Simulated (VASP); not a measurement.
The system is RbMg2.

```xyz
3
Lattice="5.8265 0.0000 0.0000 -2.9132 5.0459 0.0000 0.0000 0.0000 4.0981" Properties=species:S:1:pos:R:3 pbc="T T T"
Rb    0.0000    0.0000    0.0000
Mg    0.0000    3.3639    2.0491
Mg    2.9132    1.6820    2.0491
```

| Item | Value |
| --- | --- |
| Program | VASP 6.6.1 |
| Task | relaxation of cell and atoms |
| Functional | PBE |
| Potentials or basis | VASP PAW PBE potentials, release 64 (Rb_sv, Mg) |
| Cutoff | 600 eV |
| k mesh | 12 × 12 × 12 |
| Occupations | gaussian, width 0.1 eV |
| Spin | no spin polarisation |

At the start: pressure -0.4 GPa; volume 40.16 Å³/atom.

Problem. How do energy, volume and symmetry change on relaxing?

Solution. Over 13 steps the energy falls by 5.7 meV/atom and the volume is 36.81 Å³/atom (-8.3 %); space group P6/mmm (No. 191, to 0.1 Å) before and after.

The path:
```
step  energy change (eV)  largest force (eV/Å)  pressure (GPa)  volume (Å³)
   1              0.0000                0.0000           -0.37       120.48
   2             -0.0029                0.0000           -0.21       118.88
   3             -0.0043                0.0000           -0.06       117.37
   4             -0.0044                0.0000           -0.01       116.81
   5             -0.0044                0.0000            0.00       116.71
   6             -0.0046                0.0000            0.00       116.61
   7             -0.0051                0.0000            0.00       116.30
   8             -0.0063                0.0000            0.00       115.67
   9             -0.0090                0.0000            0.01       114.39
  10             -0.0160                0.0000            0.01       111.65
  11              0.0151                0.0000            0.31       105.53
  12             -0.0167                0.0000            0.01       111.12
  13             -0.0170                0.0000            0.02       110.43
```

Final structure:
```cif
data_structure
_symmetry_space_group_name_H-M 'P 1'
_symmetry_Int_Tables_number 1
_cell_length_a 5.9190
_cell_length_b 5.9190
_cell_length_c 3.6395
_cell_angle_alpha 90.000
_cell_angle_beta 90.000
_cell_angle_gamma 120.000
_cell_volume 110.43
loop_
_atom_site_label
_atom_site_type_symbol
_atom_site_fract_x
_atom_site_fract_y
_atom_site_fract_z
_atom_site_occupancy
Rb1 Rb 0.00000 0.00000 0.00000 1
Mg1 Mg 0.33333 0.66667 0.50000 1
Mg2 Mg 0.66667 0.33333 0.50000 1
```

Timing: the PBE cell relaxation behind this (3 atoms in its input) took 46 min of wall time on one MPI rank of Intel Xeon 8259CL. Command: `mpirun -np 1 vasp_std > vasp.out`. The host was shared with other jobs.
